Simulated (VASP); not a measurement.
Wanted: the native input for a VASP 6.6.1 run.

* Task: single point
* Functional: PBE
* Potentials or basis: VASP PAW PBE potentials, release 64 (Be, Sn_d)
* Cutoff: 600 eV
* k mesh: 6 × 6 × 6
* Occupations: gaussian, width 0.1 eV
* Spin: no spin polarisation
* Dipole correction: no
* Further INCAR settings: ALGO = Normal; EDIFF = 1e-06; NBANDS = 15

The structure of BeSn lies in POSCAR:

```
BeSn
1.0
    3.2458370679      0.0000000000      0.0000000000
    0.0000000000      3.2458370679      0.0000000000
    0.0000000000      0.0000000000      3.2458370679
Be Sn
1 1
Direct
    0.0000000000      0.0000000000      0.0000000000
    0.5000000000      0.5000000000      0.5000000000
```

One way to write it, as run:

INCAR

```
SYSTEM = BeSn
ALGO = Normal ; EDIFF = 1E-6
ENCUT = 600 ; GGA = PE
GGA_COMPAT = .False. ; ISIF = 2
ISMEAR = 0 ; LASPH = .True.
LCHARG = .True. ; LELF = .True.
LREAL = .False. ; LVHAR = .True.
LWAVE = .False. ; NBANDS = 15
NELM = 120 ; PREC = Accurate
SIGMA = 0.1
```

KPOINTS

```
k-points
0
Gamma
  6 6 6
  0 0 0
```

Potentials or basis: VASP PAW PBE potentials, release 64 (Be, Sn_d).

The run is started by

```sh
$ cat potpaw_PBE.64/Be/POTCAR potpaw_PBE.64/Sn_d/POTCAR > POTCAR
$ mpirun -np 1 vasp_std > vasp.out
```

Results of the run:

The pressure is 4.4 GPa and the band gap on the k mesh is zero (bands 8 and 9 overlap by 6.41 eV).

Caveat: the cell stands under pressure; spin-orbit coupling is left out, which moves the levels of the heavy elements.

Wall time 12 s on 1 thread of Intel Xeon 8481C (shared host), peak memory 0.16 GiB.
